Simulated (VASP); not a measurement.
Wanted: the native input for a VASP 6.6.1 run.

```
Task                   : single point
Functional             : PBEsol
Potentials or basis    : VASP PAW PBE potentials, release 64 (Ge_d, Bi_d)
Cutoff                 : 410 eV
k mesh                 : 1 × 1 × 1, shifted
Occupations            : fermi-dirac, width 0.01 eV
Spin                   : collinear spin
Fixed moment           : 1 μB
Dipole correction      : no
Further INCAR settings : LREAL = Auto; ALGO = Normal; EDIFF = 1e-06; NBANDS = 242
```

The structure of Ge30Bi (a cell with a defect) lies in POSCAR:

```
Ge30Bi
1.0
   -5.6721686400      5.6721686400      5.6721686400
    5.6721686400     -5.6721686400      5.6721686400
    5.6721686400      5.6721686400     -5.6721686400
Ge Bi
30 1
Direct
   -0.0034382700     -0.0024904900     -0.0026723400
   -0.0000752100      0.2476655500      0.7496134900
   -0.0033952400      0.4999503800      0.5010814600
   -0.0039132400      0.7479845000      0.2490869500
    0.2463273500     -0.0036790200      0.7494380000
    0.2507744400      0.2481328300      0.5007664600
    0.2483170100      0.7479793800     -0.0031456600
    0.5027232900     -0.0059014800      0.5034950900
    0.5000037700      0.2481327000      0.2515498400
    0.5003155800      0.4999515500     -0.0026358800
    0.4992092700      0.7522302100      0.7300163900
    0.7486703600     -0.0036876400      0.2470793400
    0.7488479700      0.2476700000      0.0007021300
    0.7466593400      0.4986957300      0.7474184100
    0.7292655300      0.7522286500      0.4999773500
   -0.0074343500     -0.0061890000      0.7446465900
   -0.0021502700      0.2476247900      0.4980373500
   -0.0062247400      0.4989098700      0.2509926100
   -0.0021811000      0.7475008800     -0.0014092700
    0.2493206700     -0.0060994900      0.5004641900
    0.2476980100      0.2411647400      0.2484653100
    0.2502212600      0.4988962500     -0.0054678200
    0.2518554300      0.7486829700      0.7474314800
    0.4997068900     -0.0061011600      0.2500938800
    0.4972710400      0.2476334800     -0.0013742300
    0.4990952100      0.5034210800      0.7465679300
    0.7438761600     -0.0061936600     -0.0066811700
    0.7497598200      0.2476844400      0.7505301000
    0.7458131800      0.5034183900      0.4998567400
    0.7466672100      0.7486801900      0.2526157300
    0.3105994100      0.5606172700      0.3113628700
```

The input as run:

INCAR

```
SYSTEM = Ge30Bi
ALGO     = Normal         ! electronic algorithm
EDIFF    = 1E-6           ! SCF threshold, eV
ENCUT    = 410            ! plane-wave cutoff, eV
GGA      = PS             ! functional
GGA_COMPAT= .FALSE.      
ISIF     = 2              ! what is computed and relaxed
ISMEAR   = -1             ! smearing method
ISPIN    = 2              ! spin polarisation
LASPH    = .TRUE.         ! aspherical terms in the spheres
LCHARG   = .FALSE.        ! write CHGCAR
LORBIT   = 11             ! projections on sites
LREAL    = Auto         
LWAVE    = .FALSE.        ! write WAVECAR
MAGMOM   = 0 0.01 0.01 0.02 0.01 0 0.02 -0.02 0 0.01 0.11 0.01 0.01 -0.01 0.11 0.01 0.01 0.02 0.01 0 -0.01 0.02 0.03 0 0.01 0.02 0.01 -0.01 0.02 0.03 0.01 ! initial moments
NBANDS   = 242            ! bands
NELM     = 200            ! most SCF steps
NUPDOWN  = 1.0            ! fixed moment
PREC     = Accurate       ! precision mode
SIGMA    = 0.01           ! smearing width, eV
```

KPOINTS

```
Automatic mesh
0
Gamma
  1 1 1
  0.25 0.25 0.25
```

Potentials or basis: VASP PAW PBE potentials, release 64 (Ge_d, Bi_d).

The run is started by

```console
$ cat potpaw_PBE.64/Ge_d/POTCAR potpaw_PBE.64/Bi_d/POTCAR > POTCAR
$ mpirun -np 1 vasp_std > vasp.out
```

It gave:

```
Pressure                                              : -0.4 GPa
Largest force                                         : 0.114 eV/Å
Net moment                                            : 1.00 μB per cell
Site moments                                          : Ge -0.00, +0.01, +0.02, +0.03, -0.02, +0.13, -0.01, +0.00, +0.04 (each value once); Bi +0.02 μB
Valence electrons inside the program's atomic spheres : Ge 12.41, 12.40, 12.39, 12.28, 12.30, 12.38 (each value once); Bi 12.84
```

Caveat: the k points lie up to 0.78 Å⁻¹ apart; the PAW data sets were made with another functional, which shifts forces and pressure a little; the total moment is fixed, so each spin has its own Fermi level and the state may be an excited one.

It took 25 min on 1 thread of Intel Xeon 8259CL (shared host), peak memory 1 GiB.
